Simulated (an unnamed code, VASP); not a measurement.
**Bi2Te3: VASP beside the unnamed code**

File INCAR:

```
PREC = Accurate ; ENCUT = 520
EDIFF = 1E-8 ; ISMEAR = -1
SIGMA = 0.08 ; LREAL = False
LASPH = True ; NELM = 100
ALGO = Normal ; ISIF = 2
LWAVE = False ; LCHARG = False
GGA = PS ; LEFG = True
NBANDS = 32 ; KPAR = 4
```

The input KPOINTS:

```
Automatic mesh
0
Gamma
  7 7 7
```

The input POSCAR:

```
Bi2Te3
1.0
    2.1358415611      1.2043361099     10.1483743499
   -2.2501595557      1.2262661155     10.1703043555
   -0.0381670554     -2.5830872754     10.1783312946
Bi Te
2 3
Direct
    0.4000000000      0.4000000000      0.4000000000
    0.6000000000      0.6000000000      0.6000000000
    0.0000000000      0.0000000000      0.0000000000
    0.2095000000      0.2095000000      0.2095000000
    0.7905000000      0.7905000000      0.7905000000
```

Input for the unnamed code:

```yaml
crystal:
  lattice:
    - [2.1358415611, 1.2043361099, 10.1483743499]
    - [-2.2501595557, 1.2262661155, 10.1703043555]
    - [-0.0381670554, -2.5830872754, 10.1783312946]
  atoms:
    - { symbol: Bi, position: [0.4, 0.4, 0.4] }
    - { symbol: Bi, position: [0.6, 0.6, 0.6] }
    - { symbol: Te, position: [0.0, 0.0, 0.0] }
    - { symbol: Te, position: [0.2095, 0.2095, 0.2095] }
    - { symbol: Te, position: [0.7905, 0.7905, 0.7905] }
kpoints:
  mp_grid: { grid: [7, 7, 7] }
scf:
  occupations: { method: fermi_dirac, width: 0.08 }
hamiltonian:
  xc: pbesol
  pseudopotentials: { kind: all_electron, datasets: crystal }
output:
  forces: true
  stress: true
  eigenvalues: true
  efg: { contact_densities: true }
```

Change from the starting cell: equal xy, yz and zx shear strains of -1 %, crystal datasets.

Alike in both runs: task electric field gradients; functional PBEsol; k mesh 7 × 7 × 7; occupations fermi-dirac, width 0.08 eV; no spin polarisation.

```csv
,VASP,unnamed code
version,VASP 6.6.1,unnamed code
potentials or method,"VASP PAW PBE potentials, release 64 (Bi_d, Te), cutoff 520 eV","all-electron PAW with datasets made for the crystal, scalar-relativistic"
```

VASP gave:

| Property | Result |
| --- | --- |
| pressure (GPa) | -0.6 |
| traceless stress, the component that is largest in VASP (GPa) | 0.54 |
| rms of the force components (eV/Å) | 0.047 |
| size of Vzz on the site where it differs most (V/Å²) | 93.0 |

Question: Which values does the unnamed code return?

Answer: Pressure (GPa): -0.6; traceless stress, the component that is largest in VASP (GPa): 0.54; rms of the force components (eV/Å): 0.053; size of Vzz on the site where it differs most (V/Å²): 97.9.

VASP's potentials were made for PBE, not for PBEsol. Atom by atom the forces differ by 0.007 eV/Å (rms over components). The unnamed code ran all-electron here, and VASP with PAW potentials.

Neither program's run includes spin-orbit coupling.

Time and hardware:

- unnamed code: 52 s of wall time on 2 threads of an Intel Xeon Platinum 8488C (Sapphire Rapids), started by `dft run input.yaml --threads 2 --pin off --max-ram 8192MiB --backend cpu --events-out ev --progress --plain --runs-dir out`.

Each time is that of a single run on a shared host, so it is rough. A run may also have computed things that aren't shown. The unnamed code was a development build.
